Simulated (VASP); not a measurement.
A run of VASP 6.6.1:

INCAR

```
SYSTEM = Si4Mo
PREC = Accurate
ENCUT = 500
EDIFF = 1E-6
ISMEAR = 0
SIGMA = 0.2
LREAL = .False.
LASPH = .True.
NELM = 120
ALGO = Normal
ISIF = 2
LWAVE = .False.
LCHARG = .True.
GGA = PE
LELF = .True.
LVHAR = .True.
NBANDS = 23
GGA_COMPAT = .False.
```

The input KPOINTS:

```
regular mesh
0
Gamma
  4 4 4
  0 0 0
```

The input POSCAR:

```
Si4Mo
1.0
    4.5011363959      0.0000000000      0.0000000000
    0.0000000000      4.5011363959      0.0000000000
    0.0000000000      0.0000000000      4.5011363959
Si Mo
4 1
Direct
    0.6932335582      0.6932335582      0.6932335582
    0.3067664418      0.3067664418      0.6932335582
    0.3067664418      0.6932335582      0.3067664418
    0.6932335582      0.3067664418      0.3067664418
    0.0000000000      0.0000000000      0.0000000000
```

Potentials or basis: VASP PAW PBE potentials, release 64 (Si, Mo_sv).

The run is started by

```sh
$ cat potpaw_PBE.64/Si/POTCAR potpaw_PBE.64/Mo_sv/POTCAR > POTCAR
$ mpirun -np 1 vasp_std > vasp.out
```

Hardware: 1 thread of Intel(R) Xeon(R) Processor (Emerald Rapids) (shared host).

Problem. How long does it take, and how much memory?

Solution. Wall time 29 s on 1 thread of Intel(R) Xeon(R) Processor (Emerald Rapids), on a shared host, peak memory 0.2 GiB. Counts: scf iterations 14, k points 10.
